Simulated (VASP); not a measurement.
# CuO in VASP: notebook

The runs below take CuO through single point, with revPBE+D3(BJ), r2SCAN, r2SCAN+D4, LDA.

All numbers are computed with VASP 6.6.1; they aren't measurements. Logs are shortened: lines on timing, memory, paths and dates and some standing lists are left out, and cuts for length are marked.

## 1. The cell of the first run

The typed cell holds 4 atoms: a = 2.901 Å, b = 2.901 Å, c = 5.168 Å, α = 90.05°, β = 90.05°, γ = 89.59°.

## 2. Single point, revPBE+D3(BJ)

The input, INCAR:

```
PREC     = Accurate       # precision mode
ENCUT    = 1340           # plane-wave cutoff, eV
EDIFF    = 1E-6           # SCF threshold, eV
ISMEAR   = -1             # smearing method
SIGMA    = 0.05           # smearing width, eV
LREAL    = F              # projectors in reciprocal space
LASPH    = T              # aspherical terms in the spheres
NELM     = 120            # most SCF steps
ALGO     = Normal         # electronic algorithm
ISIF     = 2              # what is computed and relaxed
LWAVE    = F              # write WAVECAR
LCHARG   = F              # write CHGCAR
GGA      = RE             # functional
IVDW     = 12             # dispersion correction
NBANDS   = 33             # bands
GGA_COMPAT= F
```

The input, KPOINTS:

```
Automatic mesh
0
Gamma
  10 10 5
```

The input, POSCAR:

```
CuO
1.0
    2.0522070999     -2.0436168346      0.1582398579
    2.0522070999      2.0436168346      0.1582398579
   -0.4031324748      0.0000000000      5.1524302789
Cu O
2 2
Direct
    0.5000000000      0.0000000000      0.5000000000
    0.0000000000      0.5000000000      0.0000000000
    0.4996618142      0.5003381858      0.7500000000
    0.5003381858      0.4996618142      0.2500000000
```

Potentials or basis: VASP PAW PBE potentials, release 64 (Cu_sv_GW, O_h).

On the command line:

```
cat potpaw_PBE.64/Cu_sv_GW/POTCAR potpaw_PBE.64/O_h/POTCAR > POTCAR
mpirun -np 1 vasp_std > vasp.out
```

OUTCAR:

```text
PREC = Accurate
   ENCUT = 1340
   EDIFF = 1E-6
   ISMEAR = -1
   LREAL = F
   LASPH = T
   NELM = 120
   ISIF = 2
   GGA = RE
   IVDW = 12
 IVDW          = 12

 ion  position               nearest neighbor table
   1  0.500  0.000  0.500-   3 1.94   4 1.94   4 1.94   3 1.94
   2  0.000  0.500  0.000-   4 1.94   3 1.94   4 1.94   3 1.94
   3  0.500  0.500  0.750-   2 1.94   1 1.94   2 1.94   1 1.94
   4  0.500  0.500  0.250-   1 1.94   2 1.94   2 1.94   1 1.94

  LATTYP: Found a base centered monoclinic cell.
 ALAT       =     4.1165975434
 B/A-ratio  =     0.9928669553
 C/A-ratio  =     1.2554486933
 COS(beta)  =    -0.0011272686

  Lattice vectors:

 A1 = (   2.0522070999,  -2.0436168346,   0.1582398579)
 A2 = (   2.0522070999,   2.0436168346,   0.1582398579)
 A3 = (  -0.4031324748,   0.0000000000,   5.1524302789)

Analysis of symmetry for initial positions (statically):
=====================================================================
 Subroutine PRICEL returns:
 Original cell was already a primitive cell.

 Routine SETGRP: Setting up the symmetry group for a
 base centered monoclinic supercell.

 Subroutine GETGRP returns: Found  4 space group operations
 (whereof  2 operations were pure point group operations)
 out of a pool of  4 trial point group operations.

The static configuration has the point symmetry S_2 .
 The point group associated with its full space group is C_2h.

Analysis of symmetry for dynamics (positions and initial velocities):
=====================================================================
 Subroutine PRICEL returns:
 Original cell was already a primitive cell.

 Routine SETGRP: Setting up the symmetry group for a
 base centered monoclinic supercell.

 Subroutine GETGRP returns: Found  4 space group operations
 (whereof  2 operations were pure point group operations)
 out of a pool of  4 trial point group operations.

The dynamic configuration has the point symmetry S_2 .
 The point group associated with its full space group is C_2h.

 Subroutine INISYM returns: Found  4 space group operations
 (whereof  2 operations are pure point group operations),
 and found     1 'primitive' translations

----------------------------------------------------------------------------------------

                                     Primitive cell

  volume of cell :      43.4785

  direct lattice vectors                    reciprocal lattice vectors
[... 90 lines left out ...]
   NELM   =    120;   NELMIN=  2; NELMDL= -5     # of ELM steps
   EDIFF  = 0.1E-05   stopping-criterion for ELM
   LREAL  =      F    real-space projection
   EDIFFG = 0.1E-04   stopping-criterion for IOM
   NSW    =      0    number of steps for IOM
   IBRION =     -1    ionic relax: 0-MD 1-quasi-New 2-CG
   NFREE  =      0    steps in history (QN), initial steepest desc. (CG)
   ISIF   =      2    stress and relaxation
   ISYM   =      2    0-nonsym 1-usesym 2-fastsym
   POTIM  = 0.5000    time-step for ionic-motion
   TEBEG  =    0.0;   TEEND  =   0.0 temperature during run
   PSTRESS=    0.0 pullay stress
   NELECT =      50.0000    total number of electrons
   NUPDOWN=      -1.0000    fix difference up-down
   EMIN   =  10.00;   EMAX   =-10.00  energy-range for DOS
   EFERMI =   0.00;   METHOD = LEGACY
   ISMEAR =    -1;   SIGMA  =   0.05  broadening in eV -4-tet -1-fermi 0-gaus
   EFERMI_NEDOS =   21; number of points for ismear=-14 and -15
   IALGO  =     38    algorithm
   IMIX   =      4    mixing-type and parameters
     AMIX     =   0.40;   BMIX     =  1.00
     AMIX_MAG =   1.60;   BMIX_MAG =  1.00
  volume/ion in A,a.u.               =      10.87        73.35
  Fermi-wavevector in a.u.,A,eV,Ry     =   1.715167  3.241196 40.025606  2.941799
  Thomas-Fermi vector in A             =   2.792590
   LORBIT       =      0    0 simple, 1 ext, 2 COOP (PROOUT), +10 PAW based schemes
   GGA     = RE    functional components
   LHFCALC =     F    Hartree Fock is set to
   AEXX    =    0.0000 exact exchange contribution
   IVDW    =    12    specifies the selected vdW correction
   LEPSILON=     F    determine dielectric tensor
   LRPA    =     F    only Hartree local field effects (RPA)
 non-spin polarized calculation
  energy-cutoff  :     1340.00
  volume of cell :       43.48
 maximum number of plane-waves:      4867
   NGX = 17   NGY = 17   NGZ = 31

 number of electron      49.9999999 magnetization

 Free energy of the ion-electron system (eV)
  ---------------------------------------------------
  ext. energy  EPLUGINS =         0.00000000
  ---------------------------------------------------
  free energy    TOTEN  =       -18.40797289 eV

  energy without entropy =      -18.38679629  energy(sigma->0) =      -18.39738459

 E-fermi :   5.6237     XC(G=0): -11.5935

 val. band max:        5.6007742641   @ k =  -0.4000   0.5000   0.4000
 cond. band min:       5.6283163467   @ k =   0.5000   0.3000   0.4000
 fundamental gap:      0.0275420826
 Fermi energy:         5.6236592137

 k-point     1 :       0.0000    0.0000    0.0000
  band No.  band energies     occupation
      1    -107.2610      2.00000
      2    -107.2607      2.00000
      3     -64.6946      2.00000
      4     -64.6946      2.00000
      5     -64.6620      2.00000
      6     -64.6561      2.00000
[... 853 lines left out ...]
     32      17.7392      0.00000
     33      19.3926      0.00000

 [... further k-points ...]

------------------------ aborting loop because EDIFF is reached ----------------------------------------

 Edisp (eV)   -2.07846

 E8    (eV) :    -1.3705

  FORCE on cell =-STRESS in cart. coord.  units (eV):
  Direction    XX          YY          ZZ          XY          YZ          ZX
  --------------------------------------------------------------------------------------
  -------------------------------------------------------------------------------------
  Total      -0.07191    -0.05715    -0.05967     0.00000     0.00000    -0.00030
  in kB      -2.65000    -2.10581    -2.19866     0.00000     0.00000    -0.01123
  external pressure =       -2.32 kB  Pullay stress =        0.00 kB

 VOLUME and BASIS-vectors are now :
 -----------------------------------------------------------------------------
  energy-cutoff  :     1340.00
  volume of cell :       43.48
      direct lattice vectors                 reciprocal lattice vectors
     2.052207100 -2.043616835  0.158239858     0.242179071 -0.244664260  0.018948388
     2.052207100  2.043616835  0.158239858     0.242179071  0.244664260  0.018948388
    -0.403132475  0.000000000  5.152430279    -0.014875459  0.000000000  0.192919296

 POSITION                                       TOTAL-FORCE (eV/Angst)
 -----------------------------------------------------------------------------------
      0.82454     -1.02181      2.65534         0.000000      0.000000      0.000000
      1.02610      1.02181      0.07912         0.000000      0.000000      0.000000
      1.74986      0.00138      4.02256        -0.000000     -0.000248      0.000000
      1.95142     -0.00138      1.44635         0.000000      0.000248     -0.000000
 -----------------------------------------------------------------------------------
    total drift:                                0.000000     -0.000000      0.000000

  FREE ENERGIE OF THE ION-ELECTRON SYSTEM (eV)
  ---------------------------------------------------
  free  energy   TOTEN  =       -20.4864315587 eV

  energy  without entropy=      -20.4652549599  energy(sigma->0) =      -20.47584326
```

stdout:

```text
POSCAR found type information on POSCAR CuO
 POSCAR found :  2 types and       4 ions
 scaLAPACK will be used
 -----------------------------------------------------------------------------
|                                                                             |
|                                                                             |
|     You enforced a specific xc type in the INCAR file but a different       |
|     I HOPE YOU KNOW WHAT YOU ARE DOING!                                     |
|                                                                             |
 -----------------------------------------------------------------------------

 LDA part: xc-table for (Slater+PW92), standard interpolation
 POSCAR, INCAR and KPOINTS ok, starting setup
 FFT: planning ... GRIDC
 FFT: planning ... GRID_SOFT
 FFT: planning ... GRID
 WAVECAR not read
 entering main loop
```

Wall time 8.3 min (1 thread of Intel Xeon Platinum 8559C (Emerald Rapids), shared host); peak memory 0.86 GiB.

Results:

```yaml
Free_energy: -20.4864 eV
Pressure: -0.2 GPa
Band_gap_on_the_k_mesh: zero (bands 25 and 26 overlap by 0.92 eV)
Dispersion_energy_per_atom: -0.520 eV
```

Levels at points of the mesh, in eV from the Fermi level:
```tsv
k point	band 21	band 22	band 23	band 24	band 25	band 26	band 27	band 28	band 29	band 30
(0.00, 0.00, 0.00)	-2.43	-2.40	-2.31	-1.99	0.67	0.69	1.46	6.17	7.34	13.55
(0.50, 0.00, 0.00)	-2.27	-1.93	-1.59	-1.52	0.23	0.47	3.59	5.98	6.58	11.09
(0.50, 0.50, 0.00)	-2.35	-2.35	-1.58	-1.19	-1.19	1.18	2.15	7.14	9.90	10.03
```

Caveat: the PAW data sets were made with another functional, which shifts forces and pressure a little; semilocal functionals often make such compounds metallic where correlation or magnetic order opens a gap, which also shifts bond lengths. With open d or f shells a metallic result of revPBE can be an artefact of self-interaction; +U or a hybrid may open a gap.

## 3. Single point, r2SCAN

This run uses another cell than the first one, of 10.73 Å³/atom.

The input, POSCAR:

```
CuO
1.0
    2.0434515843     -2.0438029368      0.1590306598
    2.0434515843      2.0438029368      0.1590306598
   -0.3982465081      0.0000000000      5.1082667971
Cu O
2 2
Direct
    0.5000000000      0.0000000000      0.5000000000
    0.0000000000      0.5000000000      0.0000000000
    0.5000125081      0.4999874919      0.7500000000
    0.4999874919      0.5000125081      0.2500000000
```

The input, INCAR.step1:

```
SYSTEM = CuO
  PREC = Accurate
  ENCUT = 900
  ISMEAR = -1
  SIGMA = 0.05
  LREAL = .FALSE.
  LASPH = .TRUE.
  NELM = 120
  NBANDS = 33
  GGA = PE
  ALGO = Normal
  EDIFF = 1E-5
  LWAVE = .TRUE.
  LCHARG = .FALSE.
  GGA_COMPAT = .FALSE.
```

The input, INCAR.step2:

```
SYSTEM = CuO
  PREC = Accurate
  ENCUT = 900
  EDIFF = 1E-6
  ISMEAR = -1
  SIGMA = 0.05
  LREAL = .FALSE.
  LASPH = .TRUE.
  NELM = 120
  ALGO = Normal
  ISIF = 2
  LWAVE = .FALSE.
  LCHARG = .FALSE.
  METAGGA = R2SCAN
  LMIXTAU = .TRUE.
  NBANDS = 33
  ISTART = 1
  GGA_COMPAT = .FALSE.
```

The input, KPOINTS:

```
regular mesh
0
G
  10 10 5
  0 0 0
```

Potentials or basis: VASP PAW PBE potentials, release 64 (Cu_sv_GW, O).

On the command line:

```
cat potpaw_PBE.64/Cu_sv_GW/POTCAR potpaw_PBE.64/O/POTCAR > POTCAR
cp INCAR.step1 INCAR
mpirun -np 1 vasp_std > vasp.out
cp INCAR.step2 INCAR
mpirun -np 1 vasp_std > vasp.out
```

It took 12 min on 1 thread of Intel Xeon 6975P-C (Granite Rapids), shared host; peak memory 0.53 GiB.

It converged, with:

| Item | Value |
| --- | --- |
| Free energy | -36.7400 eV |
| Pressure | -0.2 GPa |
| Band gap on the k mesh | zero (bands 25 and 26 overlap by 0.95 eV) |

Levels at points of the mesh, in eV from the Fermi level:
```
           k point  band 21  band 22  band 23  band 24  band 25  band 26  band 27  band 28  band 29  band 30
(0.00, 0.00, 0.00)    -2.66    -2.66    -2.57    -2.23     0.69     0.70     1.74     6.54     7.83    13.98
(0.50, 0.00, 0.00)    -2.59    -2.16    -1.78    -1.74     0.25     0.49     3.86     6.37     7.08    11.64
(0.50, 0.50, 0.00)    -2.65    -2.65    -1.57    -1.39    -1.39     1.22     2.26     7.45    10.47    10.53
```

Caveat: the PAW data sets were made with another functional, which shifts forces and pressure a little; semilocal functionals often make such compounds metallic where correlation or magnetic order opens a gap, which also shifts bond lengths. With open d or f shells a metallic result of r2SCAN can be an artefact of self-interaction; +U or a hybrid may open a gap.

[end of part 1 of 2]

The gap in the log of VASP goes by the Fermi energy; the results here count the filled bands.